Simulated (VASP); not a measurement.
LaScF, 3 atoms in the cell. It takes space group P4/mmm (No. 123, tetragonal). The conventional cell has a = 3.374 Å, b = 3.374 Å, c = 5.606 Å, α = 90.00°, β = 90.00°, γ = 90.00°. Within 3.7 Å of La (site symmetry 4/mmm) lie 2 F at 2.80 Å and 4 La at 3.37 Å and 8 Sc at 3.68 Å. Sc (site symmetry 4/mmm) has 4 F at 2.39 Å within 3.2 Å. Within 3.2 Å of F (site symmetry 4/mmm) lie 4 Sc at 2.39 Å and 2 La at 2.80 Å. The cell was generated, and may not be a known phase.

| Property | Result |
| --- | --- |
| Program | VASP 6.6.1 |
| Task | single point |
| Functional | PBE |
| Potentials or basis | VASP PAW PBE potentials, release 64 (La, Sc_sv, F) |
| Cutoff | 600 eV |
| k mesh | 6 × 6 × 4 |
| Occupations | gaussian, width 0.1 eV |
| Spin | collinear spin |
| Starting moments | [0.0, 1.0, 0.0] μB |
| Dipole correction | no |
| Further INCAR settings | ALGO = Normal; EDIFF = 1e-06; NBANDS = 26 |

Potentials or basis: VASP PAW PBE potentials, release 64 (La, Sc_sv, F).

Command:

```bash
$ cat potpaw_PBE.64/La/POTCAR potpaw_PBE.64/Sc_sv/POTCAR potpaw_PBE.64/F/POTCAR > POTCAR
$ mpirun -np 1 vasp_std > vasp.out
```

Hardware: 1 thread of Intel Xeon 8481C, with other jobs on the host.

Problem. How long does it take, and how much memory?

Solution. It took 2.5 min on 1 thread of Intel Xeon 8481C, on a shared host, peak memory 0.3 GiB. Counts: scf iterations 16, k points 30.
